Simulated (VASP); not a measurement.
Wanted: the native input for a VASP 6.6.1 run.

| Property | Result |
| --- | --- |
| Task | single point |
| Functional | r2SCAN |
| Potentials or basis | VASP PAW PBE potentials, release 64 (Be, H) |
| Cutoff | 660 eV |
| k mesh | 10 × 10 × 10 |
| Occupations | gaussian, width 0.01 eV |
| Spin | no spin polarisation |
| Dipole correction | no |
| Further INCAR settings | ALGO = Normal; EDIFF = 1e-06; NBANDS = 13 |

BeH2:

```
Be H
1.0
    -1.57311    1.57311    3.29075
     1.57311   -1.57311    3.29075
     1.57311    1.57311   -3.29075
Be H
2 4
Direct
  0.75000 0.25000 0.50000
  0.00000 0.00000 0.00000
  0.52210 0.02210 0.50000
  0.77210 0.77210 0.00000
  0.22790 0.22790 0.00000
  0.97790 0.47790 0.50000
```

These files were run (other wordings do the same):

POSCAR

```
BeH2
1.0
   -1.5731080922      1.5731080922      3.2907540884
    1.5731080922     -1.5731080922      3.2907540884
    1.5731080922      1.5731080922     -3.2907540884
Be H
2 4
Direct
    0.7500000000      0.2500000000      0.5000000000
    0.0000000000      0.0000000000      0.0000000000
    0.5220990118      0.0220990118      0.5000000000
    0.7720990118      0.7720990118      0.0000000000
    0.2279009882      0.2279009882      0.0000000000
    0.9779009882      0.4779009882      0.5000000000
```

INCAR.step1

```
PREC = Accurate ; ENCUT = 660
ISMEAR = 0 ; SIGMA = 0.01
LREAL = F ; LASPH = T
NELM = 120 ; NBANDS = 13
GGA = PE ; ALGO = Normal
EDIFF = 1E-5 ; LWAVE = T
LCHARG = F ; GGA_COMPAT = F
```

INCAR.step2

```
PREC = Accurate ; ENCUT = 660
EDIFF = 1E-6 ; ISMEAR = 0
SIGMA = 0.01 ; LREAL = F
LASPH = T ; NELM = 120
ALGO = Normal ; ISIF = 2
LWAVE = F ; LCHARG = F
METAGGA = R2SCAN ; LMIXTAU = T
NBANDS = 13 ; ISTART = 1
GGA_COMPAT = F
```

KPOINTS

```
Automatic mesh
0
Gamma
  10 10 10
```

Potentials or basis: VASP PAW PBE potentials, release 64 (Be, H).

The run is started by

```console
$ cat potpaw_PBE.64/Be/POTCAR potpaw_PBE.64/H/POTCAR > POTCAR
$ cp INCAR.step1 INCAR
$ mpirun -np 1 vasp_std > vasp.out
$ cp INCAR.step2 INCAR
$ mpirun -np 1 vasp_std > vasp.out
```

It gave:

- Pressure: 6.5 GPa
- Largest force: 0.146 eV/Å
- Band gap on the k mesh: 2.71 eV (least direct gap 2.73 eV)

Caveat: the cell stands under pressure; the PAW data sets were made with another functional, which shifts forces and pressure a little.

Wall time 2.5 min on 1 thread of Intel Xeon 8481C, on a shared host, peak memory 0.24 GiB.
